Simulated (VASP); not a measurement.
# Ga16CuN16 (a cell with a defect) in VASP: a series of runs

Runs on Ga16CuN16 (a cell with a defect). Level: PBE. Tasks: single point.

Program: VASP 6.6.1. These are calculated values, not measurements. Logs are shortened: lines on timing, memory, paths and dates and some standing lists are left out, and cuts for length are marked.

### Step 1. The cell of the first run

The cell holds a defect, 33 atoms: a = 6.437 Å, b = 6.437 Å, c = 10.487 Å, α = 90.00°, β = 90.00°, γ = 120.00°.

### Step 2. Single point, PBE, collinear spin

Input file INCAR:

```
SYSTEM = Ga16CuN16
PREC = Accurate ; ENCUT = 520
EDIFF = 1E-7 ; ISMEAR = -1
SIGMA = 0.01 ; LREAL = Auto
LASPH = .True. ; NELM = 150
ALGO = Normal ; ISIF = 2
LWAVE = .False. ; LCHARG = .False.
ISPIN = 2 ; MAGMOM = 0 0 0 0 0 0 0 0.02 0 0 0 0 0.01 0 0 0.08 0 0 0.06 0.02 0 0.07 0.14 0 0 0.03 0.08 0 0.01 0.07 -0.01 0 0
LORBIT = 11 ; NUPDOWN = 1.0
LMAXMIX = 4 ; GGA = PE
NBANDS = 176
```

Input file KPOINTS:

```
Automatic mesh
0
Gamma
  1 1 1
  0.25 0.25 0.25
```

Input file POSCAR:

```
Ga16CuN16
1.0
    6.4372426900      0.0000000000      0.0000000000
   -3.2186213500      5.5748157000      0.0000000000
    0.0000000000      0.0000000000     10.4870679900
Ga N Cu
16 16 1
Direct
    0.3376113070      0.1644206821      0.2489344021
    0.1693643222      0.3325017543      0.4987764936
    0.3395411488      0.1656540861      0.7471081533
    0.1885408704      0.3498704002      0.9982372585
    0.3337990767      0.6671768539      0.2574878891
    0.1685575192      0.8367320556      0.4992649046
    0.3418587094      0.6633024658      0.7358121457
    0.1785836826      0.8123945694      0.9936744007
    0.8410158677      0.1761059114      0.2533303877
    0.6683712387      0.3350738572      0.5003951538
    0.8391779266      0.1653484258      0.7475222824
    0.6704952095      0.3441726334      1.0005552562
    0.8340620377      0.6647432309      0.2535798378
    0.6731244581      0.8377787269      0.4984851824
    0.8404600087      0.6647044852      0.7485841617
    0.5728310607      0.8908732176      1.0226825086
    0.3368837101      0.1683022454      0.4368476493
    0.1753550927      0.3396259360      0.1886851503
    0.3386303032      0.1670157455      0.9349557006
    0.1701213564      0.3277783694      0.6844077875
    0.3363693501      0.6681994886      0.4426978069
    0.1635306884      0.8285251475      0.1928944298
    0.3342471927      0.6484497775      0.9188131525
    0.1736059987      0.8338327669      0.6856010667
    0.8378726428      0.1716447774      0.4392226697
    0.6704566491      0.3377483851      0.1900531208
    0.8474007930      0.1834243597      0.9345333709
    0.6717408082      0.3316039667      0.6867504823
    0.8357396978      0.6669741567      0.4402439275
    0.6709473864      0.8383310322      0.1992788644
    0.8496652507      0.6550917907      0.9319595343
    0.6774333463      0.8346349459      0.6852944032
   -0.0739175758     -0.0558908163      0.0224916059
```

Potentials or basis: VASP PAW PBE potentials, release 64 (Ga_d, N, Cu).

On the command line:

```
$ cat potpaw_PBE.64/Ga_d/POTCAR potpaw_PBE.64/N/POTCAR potpaw_PBE.64/Cu/POTCAR > POTCAR
$ mpirun -np 1 vasp_std > vasp.out
```

OUTCAR:

```text
SYSTEM = Ga16CuN16
   PREC = Accurate
   ENCUT = 520
   EDIFF = 1E-7
   ISMEAR = -1
   LREAL = Auto
   LASPH = .True.
   NELM = 150
   ISIF = 2
   ISPIN = 2
   LORBIT = 11
   NUPDOWN = 1.0
   GGA = PE

 ion  position               nearest neighbor table
   1  0.338  0.164  0.249-  26 1.96  22 1.96  17 1.97  18 1.98
   2  0.169  0.333  0.499-  20 1.95  25 1.95  17 1.96  21 1.96
   3  0.340  0.166  0.747-  28 1.96  24 1.96  20 1.96  19 1.97
   4  0.189  0.350  0.998-  23 1.86  19 1.97  18 2.00  27 2.02  33 2.31
   5  0.334  0.667  0.257-  21 1.94  18 1.96  22 1.97  30 1.98  16 2.88
   6  0.169  0.837  0.499-  24 1.95  29 1.96  17 1.96  21 1.97
   7  0.342  0.663  0.736-  23 1.92  32 1.94  20 1.95  24 1.96
   8  0.179  0.812  0.994-  31 1.95  23 1.95  19 2.07  22 2.10  33 2.20  16 2.35
   9  0.841  0.176  0.253-  25 1.95  30 1.97  26 1.97  18 1.98
  10  0.668  0.335  0.500-  28 1.95  29 1.95  25 1.96  17 1.96
  11  0.839  0.165  0.748-  32 1.96  20 1.96  27 1.96  28 1.97
  12  0.670  0.344  0.001-  31 1.88  19 1.98  26 1.99  27 2.01  16 2.67
  13  0.834  0.665  0.254-  26 1.94  22 1.94  29 1.96  30 1.96
  14  0.673  0.838  0.498-  29 1.96  32 1.96  25 1.96  21 1.97
  15  0.840  0.665  0.749-  31 1.93  28 1.97  24 1.97  32 1.97
  16  0.573  0.891  0.023-  23 1.89  30 2.04  27 2.05  33 2.12   8 2.35  12 2.67   5 2.88
  17  0.337  0.168  0.437-   2 1.96   6 1.96  10 1.96   1 1.97
  18  0.175  0.340  0.189-   5 1.96   9 1.98   1 1.98   4 2.00
  19  0.339  0.167  0.935-   3 1.97   4 1.97  12 1.98   8 2.07
  20  0.170  0.328  0.684-   7 1.95   2 1.95  11 1.96   3 1.96
  21  0.336  0.668  0.443-   5 1.94   2 1.96  14 1.97   6 1.97
  22  0.164  0.829  0.193-  13 1.94   1 1.96   5 1.97   8 2.10
  23  0.334  0.648  0.919-   4 1.86  16 1.89   7 1.92   8 1.95
  24  0.174  0.834  0.686-   6 1.95   3 1.96   7 1.96  15 1.97
  25  0.838  0.172  0.439-   9 1.95   2 1.95  14 1.96  10 1.96
  26  0.670  0.338  0.190-  13 1.94   1 1.96   9 1.97  12 1.99
  27  0.847  0.183  0.935-  11 1.96  12 2.01   4 2.02  16 2.05  33 2.06
  28  0.672  0.332  0.687-  10 1.95   3 1.96  11 1.97  15 1.97
  29  0.836  0.667  0.440-  10 1.95   6 1.96  14 1.96  13 1.96
  30  0.671  0.838  0.199-  13 1.96   9 1.97   5 1.98  16 2.04
  31  0.850  0.655  0.932-  12 1.88  33 1.92  15 1.93   8 1.95
  32  0.677  0.835  0.685-   7 1.94  11 1.96  14 1.96  15 1.97
  33  0.926  0.944  0.022-  31 1.92  27 2.06  16 2.12   8 2.20   4 2.31

  LATTYP: Found a hexagonal cell.
 ALAT       =     6.4372426900
 C/A-ratio  =     1.6291242221

  Lattice vectors:

 A1 = (   6.4372426900,   0.0000000000,   0.0000000000)
 A2 = (  -3.2186213500,   5.5748157000,   0.0000000000)
 A3 = (   0.0000000000,   0.0000000000,  10.4870679900)

Analysis of symmetry for initial positions (statically):
=====================================================================
 Subroutine PRICEL returns:
 Original cell was already a primitive cell.

 Routine SETGRP: Setting up the symmetry group for a
 hexagonal supercell.

 Subroutine GETGRP returns: Found  1 space group operations
 (whereof  1 operations were pure point group operations)
 out of a pool of 24 trial point group operations.

The static configuration has the point symmetry C_1 .

Analysis of symmetry for dynamics (positions and initial velocities):
=====================================================================
 Subroutine PRICEL returns:
 Original cell was already a primitive cell.

 Routine SETGRP: Setting up the symmetry group for a
 hexagonal supercell.

 Subroutine GETGRP returns: Found  1 space group operations
 (whereof  1 operations were pure point group operations)
 out of a pool of 24 trial point group operations.

The dynamic configuration has the point symmetry C_1 .

Analysis of structural, dynamic, and magnetic symmetry:
=====================================================================
 Subroutine PRICEL returns:
 Original cell was already a primitive cell.

 Routine SETGRP: Setting up the symmetry group for a
 hexagonal supercell.

[... 45 lines left out ...]
  ---------------------------------------------------
  free energy    TOTEN  =      -194.68911876 eV

  energy without entropy =     -194.68911876  energy(sigma->0) =     -194.68911876

 E-fermi :   6.0920     XC(G=0): -11.7370

 val. band max:        7.7188201825   @ k =   0.5000   0.2500   0.2500
 cond. band min:       8.3406182841   @ k =   0.2500   0.2500   0.2500
 fundamental gap:      0.6217981016
 Fermi energy:         7.9983204804

 spin component 1

 k-point     1 :       0.2500    0.2500    0.2500
  band No.  band energies     occupation
      1     -10.4806      1.00000
      2     -10.1196      1.00000
      3      -9.8998      1.00000
      4      -9.8596      1.00000
      5      -9.8117      1.00000
      6      -9.7287      1.00000
[... 973 lines left out ...]
    160      11.0753      0.00000
    161      11.2184      0.00000
 Fermi energy:         6.0919832265

 spin component 2

 k-point     1 :       0.2500    0.2500    0.2500
  band No.  band energies     occupation
      1     -10.3533      1.00000
      2     -10.0845      1.00000
      3      -9.8746      1.00000
      4      -9.8253      1.00000
      5      -9.7896      1.00000
      6      -9.6961      1.00000
[... 973 lines left out ...]
    160      11.1054      0.00000
    161      11.2507      0.00000
 [bands above 161 left out]

------------------------ aborting loop because EDIFF is reached ----------------------------------------

  FORCE on cell =-STRESS in cart. coord.  units (eV):
  Direction    XX          YY          ZZ          XY          YZ          ZX
  --------------------------------------------------------------------------------------
  -------------------------------------------------------------------------------------
  Total       20.4506293     13.5731986     17.2566371     -1.0588872      0.7974828     -1.1916427
  in kB       87.0628298     57.7840934     73.4653019     -4.5079157      3.3950597     -5.0730854
  external PRESSURE =      72.7707417 kB  Pullay stress =       0.0000000 kB

 VOLUME and BASIS-vectors are now :
 -----------------------------------------------------------------------------
  energy-cutoff  :      520.00
  volume of cell :      376.34
      direct lattice vectors                 reciprocal lattice vectors
     6.437242690  0.000000000  0.000000000     0.155346015  0.089689064  0.000000000
    -3.218621350  5.574815700  0.000000000     0.000000000  0.179378127  0.000000000
     0.000000000  0.000000000 10.487067990     0.000000000  0.000000000  0.095355537

 POSITION                                       TOTAL-FORCE (eV/Angst)
 -----------------------------------------------------------------------------------
      1.64408      0.91661      2.61059        -0.050164      0.059648      0.003004
      0.02004      1.85364      5.23070         0.059425     -0.024286      0.011837
      1.65253      0.92349      7.83497        -0.057236      0.028741     -0.002165
      0.08758      1.95046     10.46858         0.043975      0.042716     -0.028742
      0.00136      3.71939      2.70029         0.001191      0.039212      0.021584
     -1.60808      4.66463      5.23582         0.053296     -0.030517      0.014921
[... 25 lines left out ...]
      1.67443      4.65294      7.18673        -0.006924     -0.023260      0.013129
      2.92269      5.26323      0.23587        -0.017281     -0.004931      0.027607
 -----------------------------------------------------------------------------------
    total drift:                               -0.003143     -0.009102      0.004834

  FREE ENERGIE OF THE ION-ELECTRON SYSTEM (eV)
  ---------------------------------------------------
  free  energy   TOTEN  =      -194.6891187600 eV

  energy  without entropy=     -194.6891187600  energy(sigma->0) =     -194.68911876

 total charge

# of ion       s       p       d       tot
------------------------------------------
    1        0.792   0.859  10.160  11.812
    2        0.795   0.886  10.174  11.855
    3        0.793   0.870  10.166  11.829
    4        0.802   0.917  10.189  11.908
    5        0.800   0.871  10.170  11.841
    6        0.794   0.877  10.170  11.841
[... 25 lines left out ...]
   32        1.234   2.492   0.000   3.726
   33        0.441   0.470   9.383  10.294
--------------------------------------------------
tot         33.136  54.335 172.123 259.594

 magnetization (x)

# of ion       s       p       d       tot
------------------------------------------
    1       -0.001  -0.001   0.000  -0.002
    2        0.000   0.001   0.000   0.002
    3        0.001   0.002   0.001   0.004
    4       -0.000   0.005   0.004   0.008
    5       -0.001  -0.002   0.000  -0.003
    6        0.000   0.000   0.000   0.001
[... 25 lines left out ...]
   32        0.000   0.001   0.000   0.001
   33       -0.000  -0.001  -0.002  -0.003
--------------------------------------------------
tot          0.193   0.505   0.059   0.756
```

Run time: 48 min. Hardware: 1 thread of Intel Xeon Platinum 8259CL at 2.50GHz (Skylake/Cascade Lake), shared host; peak memory 0.91 GiB.

What came out:

- Free energy: -194.6891 eV
- Pressure: 7.3 GPa
- Largest force: 0.157 eV/Å
- Net moment: 1.00 μB per cell
- Site moments: Ga -0.00, +0.00, +0.01, +0.04, +0.03, +0.25 (each value once); N +0.00, -0.00, +0.06, +0.01, +0.12, +0.02, -0.01 (each value once); Cu -0.00 μB
- Valence electrons inside the program's atomic spheres: Ga 11.81, 11.86, 11.83, 11.91, 11.84, 11.87, 11.92, 11.82, 11.85, 11.98 (each value once); N 3.72, 3.70, 3.73, 3.78, 3.71 (each value once); Cu 10.29

Forces in eV/Å, atoms in the order of the input:
```
Ga  -0.050  0.060  0.003
Ga   0.059 -0.024  0.012
Ga  -0.057  0.029 -0.002
Ga   0.044  0.043 -0.029
Ga   0.001  0.039  0.022
Ga   0.053 -0.031  0.015
Ga  -0.068  0.021  0.012
Ga   0.059 -0.058 -0.084
Ga  -0.064  0.026  0.001
Ga   0.056 -0.032 -0.001
Ga  -0.037  0.058  0.007
Ga   0.039  0.017 -0.015
Ga  -0.097  0.011  0.011
Ga   0.060 -0.028  0.002
Ga  -0.049  0.029  0.032
Ga   0.026 -0.015  0.009
N    0.008 -0.011 -0.025
N   -0.015 -0.038 -0.013
N   -0.055 -0.013 -0.078
N    0.035  0.008 -0.015
N    0.002 -0.011 -0.015
N    0.032 -0.015 -0.057
N   -0.010 -0.009  0.062
N   -0.001 -0.007 -0.009
N   -0.006 -0.005 -0.021
N    0.049 -0.024 -0.009
N   -0.037  0.060  0.032
N   -0.008 -0.006  0.002
N   -0.019  0.030 -0.006
N    0.023 -0.002  0.155
N    0.051 -0.074 -0.039
N   -0.007 -0.023  0.013
Cu  -0.017 -0.005  0.028
```

Stress tensor (GPa, compression positive):
```
 8.71 -0.45 -0.51
-0.45  5.78  0.34
-0.51  0.34  7.35
```

Caveat: the k points lie up to 0.56 Å⁻¹ apart; the total moment is fixed, so each spin has its own Fermi level and the state may be an excited one.

[end of part 1 of 2]
